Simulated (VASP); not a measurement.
Here is a VASP 6.6.1 calculation.

Contents of INCAR:

```
  ALGO = Normal
  EDIFF = 1E-6
  ENCUT = 500
  GGA_COMPAT = F
  ISIF = 2
  ISMEAR = 0
  LASPH = T
  LCHARG = F
  LREAL = F
  LWAVE = F
  NBANDS = 21
  NELM = 120
  PREC = Accurate
  SIGMA = 0.01
```

The input KPOINTS:

```
k-points
0
Gamma
  6 6 4
```

POSCAR

```
PbI2
1.0
    4.5550000000      0.0000000000      0.0000000000
   -2.2775000000      3.9447460000      0.0000000000
    0.0000000000      0.0000000000      6.9770000000
Pb I
1 2
Direct
    0.0000000000      0.0000000000      0.0000000000
    0.3333333333      0.6666666667      0.2650000000
    0.6634978948      0.3269957897      0.7350000000
```

Potentials or basis: VASP PAW LDA potentials, release 64 (Pb_d, I).

Run with:

```console
$ cat potpaw_LDA.64/Pb_d/POTCAR potpaw_LDA.64/I/POTCAR > POTCAR
$ mpirun -np 1 vasp_std > vasp.out
```

Estimate the largest force.

0.070 eV/Å.

Estimate the band gap on the k mesh.

2.03 eV.

Estimate the pressure.

-1.0 GPa.

Stress tensor (GPa, compression positive):
```
-0.95  0.00  0.00
 0.00 -1.11 -0.14
 0.00 -0.14 -0.96
```

Caveat: spin-orbit coupling is left out, which moves the levels of the heavy elements. A k mesh can miss the band edges.

Cost: the LDA single point behind this (3 atoms in its input) took 38 s of wall time on one MPI rank of Intel Xeon 6975P-C (Granite Rapids). The host was shared with other jobs.
